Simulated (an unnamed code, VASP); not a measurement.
## AlCo3 in VASP and in the unnamed code

```
Co Al
1.0
     3.52663    0.00000    0.00000
     0.00000    3.52663    0.00000
     0.00000    0.00000    3.52663
Co Al
3 1
Direct
  0.00000 0.50000 0.50000
  0.50000 0.00000 0.50000
  0.50000 0.50000 0.00000
  0.00000 0.00000 0.00000
```

Alike in both runs: task single point; functional PBEsol; k mesh 8 × 8 × 8; occupations fermi-dirac, width 0.05 eV; collinear spin.

|  | VASP | unnamed code |
| --- | --- | --- |
| version | VASP 6.6.1 | unnamed code |
| potentials or method | VASP PAW PBE potentials, release 64 (Co_sv, Al) | unnamed-code PAW |
| plane-wave cutoff (eV) | 600 | 420 |
| valence electrons in the cell | 54 | 54 |

The unnamed code gave:

* gap on the k mesh at the Fermi level (eV): none
* pressure (GPa): 0.5
* net moment per atom (μB): 0.95
* size of the moment on the site where the two differ most (μB): 1.31

Estimate VASP's values.

gap on the k mesh at the Fermi level (eV): none; pressure (GPa): -2.1; net moment per atom (μB): 0.95; size of the moment on the site where the two differ most (μB): 1.29.

VASP's potentials were made for PBE, not for PBEsol. Site moments also hang on the region over which each program counts them. A gap of «none» marks a metal or a gap that the smearing closes.

Cost of the runs:

- unnamed code: 7.3 s of wall time on 1 thread of an Intel Xeon at 2.3 GHz, started by `dft run input.yaml --threads 1 --pin off --max-ram 3584MiB --backend cpu --events-out ev --progress --plain --runs-dir out`.

Each run was timed once on a shared host, so it is rough. A time includes anything else that the run computed. The unnamed code was a development build.
